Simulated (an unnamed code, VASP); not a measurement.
**One calculation of CsEu, two programs**

Contents of INCAR:

```
SYSTEM = CsEu
PREC = Accurate
ENCUT = 520
EDIFF = 1E-7
ISMEAR = -1
SIGMA = 0.05
LREAL = .FALSE.
LASPH = .TRUE.
NELM = 150
ALGO = Normal
ISIF = 2
LWAVE = .FALSE.
LCHARG = .FALSE.
ISPIN = 2
MAGMOM = 10.5 0
LORBIT = 11
NUPDOWN = 10.5
LMAXMIX = 6
GGA = PE
NBANDS = 24
```

The input KPOINTS:

```
regular mesh
0
G
  6 6 3
  0 0 0
```

File POSCAR:

```
CsEu
1.0
    4.4644198847      0.0000000000      0.0000000000
   -2.2322099423      3.8663010333      0.0000000000
    0.0000000000      0.0000000000      8.0086310000
Eu Cs
1 1
Direct
    0.6666666667      0.3333333333      0.0000000000
    0.0000000000      0.0000000000      0.5000000000
```

File input.yaml:

```yaml
crystal:
  lattice:
    - [4.4644198847, 0.0, 0.0]
    - [-2.2322099423, 3.8663010333, 0.0]
    - [0.0, 0.0, 8.008631]
  atoms:
    - { symbol: Eu, position: [0.6666666667, 0.3333333333, 0.0], spin: 10.5 }
    - { symbol: Cs, position: [0.0, 0.0, 0.5] }
hamiltonian:
  xc: pbe
  pseudopotentials: { kind: paw }
magnetization:
  spin_polarized: true
  initial_magnetization: 10.5
  spin_locking: { lock_magnetization: hard }
kpoints:
  mp_grid: { grid: [6, 6, 3] }
scf:
  occupations: { method: fermi_dirac, width: 0.05 }
  lower_state_search: "off"
output:
  forces: true
  stress: true
  eigenvalues: true
```

Alike in both runs: task single point; functional PBE; k mesh 6 × 6 × 3; occupations fermi-dirac, width 0.05 eV; collinear spin; fixed moment 10.5 μB.

```csv
,VASP,unnamed code
version,VASP 6.6.1,unnamed code
potentials or method,"VASP PAW PBE potentials, release 64 (Eu, Cs_sv)",unnamed-code PAW
plane-wave cutoff (eV),520,420
valence electrons in the cell,26,26
```

```tsv
	VASP	unnamed code	unnamed code less VASP
pressure (GPa)	-1.0	-1.0	+0.08
traceless stress, the component that is largest in VASP (GPa)	-0.34	-0.35	-0.016
net moment per atom (μB)	5.25	5.25	0.000
size of the moment on the site where the two differ most (μB)	6.99	8.06	+1.066
```

Site moments also hang on the region over which each program counts them.

Spin-orbit coupling is off throughout.

Cost of the runs:

|  | VASP | unnamed code |
| --- | --- | --- |
| wall time | not given | 9.6 s |
| run on | 1 core | 2 threads |
| processor | virtual AMD Turin | Intel Xeon Platinum 8375C (Ice Lake) |
| launch command | `mpirun -np 1 vasp_std > vasp.out` | `dft run input.yaml --threads 2 --pin off --max-ram 5632MiB --backend cpu --events-out ev --progress --plain --runs-dir out` |

Each run was timed once on a host shared with other jobs, which can slow it. A time includes anything else that the run computed. The unnamed code was a development build.
